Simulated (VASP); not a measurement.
Set up this calculation in VASP 6.6.1, as the native input.

| Quantity | Value |
| --- | --- |
| Task | single point |
| Functional | LDA |
| Potentials or basis | VASP PAW LDA potentials, release 64 (Zr_sv, C) |
| Cutoff | 600 eV |
| k mesh | 10 × 10 × 10 |
| Occupations | fermi-dirac, width 0.05 eV |
| Spin | no spin polarisation |
| Dipole correction | no |
| Further INCAR settings | ALGO = Normal; EDIFF = 1e-06; NBANDS = 15 |

The structure of ZrC lies in POSCAR:

```
ZrC
1.0
    0.0000000000      2.3961219900      2.3961219900
    2.3961219900      0.0000000000      2.3961219900
    2.3961219900      2.3961219900      0.0000000000
Zr C
1 1
Direct
    0.5000000000      0.5000000000      0.5000000000
    0.0000000000      0.0000000000      0.0000000000
```

These files were run (other wordings do the same):

INCAR

```
SYSTEM = ZrC
PREC = Accurate ; ENCUT = 600
EDIFF = 1E-6 ; ISMEAR = -1
SIGMA = 0.05 ; LREAL = .False.
LASPH = .True. ; NELM = 120
ALGO = Normal ; ISIF = 2
LWAVE = .False. ; LCHARG = .True.
GGA = CA ; LELF = .True.
LVHAR = .True. ; NBANDS = 15
GGA_COMPAT = .False.
```

KPOINTS

```
Automatic mesh
0
Gamma
  10 10 10
  0 0 0
```

Potentials or basis: VASP PAW LDA potentials, release 64 (Zr_sv, C).

Command:

```bash
$ cat potpaw_LDA.64/Zr_sv/POTCAR potpaw_LDA.64/C/POTCAR > POTCAR
$ mpirun -np 1 vasp_std > vasp.out
```

Results of the run:

| Item | Value |
| --- | --- |
| Pressure | -19.1 GPa |
| Band gap on the k mesh | zero (bands 8 and 9 overlap by 1.25 eV) |

Caveat: the cell stands under tension.

Run time: 44 s on 1 thread of Intel Xeon 8259CL (shared host), peak memory 0.16 GiB.
